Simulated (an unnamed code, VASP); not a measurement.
**Two plane-wave programs on Pt**

```
CELL_PARAMETERS angstrom
2.76067 0.00000 0.07757
-1.38033 2.39081 -0.03879
0.13466 0.00000 4.79213
ATOMIC_POSITIONS crystal
Pt 0.66667 0.33333 0.75000
Pt 0.33333 0.66667 0.25000
```

Change from the starting cell: strain +0.0562 x Voigt [0, 0, 0, 0, 1, 0], atoms carried along.

Alike in both runs: task single point; functional PBEsol; k mesh 18 × 18 × 10; occupations gaussian, width 0.15 eV; no spin polarisation.

```csv
,VASP,unnamed code
version,VASP 6.6.1,unnamed code
potentials or method,"VASP PAW PBE potentials, release 64 (Pt)","scalar-relativistic, plane waves, PAW"
plane-wave cutoff (eV),520,420
valence electrons in the cell,20,36
```

```tsv
	VASP	unnamed code	unnamed code less VASP
gap on the k mesh at the Fermi level (eV)	none	none	-
pressure (GPa)	-10.8	-10.5	+0.38
traceless stress, the component that is largest in VASP (GPa)	-0.72	-0.72	+0.001
rms of the force components (eV/Å)	0.009	0.009	-0.0002
```

VASP's potentials were made for PBE, not for PBEsol. Atom by atom the forces differ by 0.000 eV/Å (rms over components). A gap of «none» marks a metal or a gap that the smearing closes. VASP's potentials hold 20 valence electrons a cell and the unnamed code's 36, so a difference there can come from the potentials and not from the codes.

Spin-orbit coupling is off throughout.

Time and hardware:

|  | VASP | unnamed code |
| --- | --- | --- |
| wall time | not given | 50 s |
| run on | 1 core | 1 thread |
| processor | Intel Xeon 8259CL | Intel Xeon at 2.5 GHz (Skylake/Cascade Lake) |
| launch command | `mpirun -np 1 vasp_std > vasp.out` | `dft run input.yaml --threads 1 --pin off --max-ram 2560MiB --backend cpu --events-out ev --progress --plain --runs-dir out` |

Each run was timed once on a shared host, so it is rough. A run may also have computed things that aren't shown. The unnamed code was a development build.
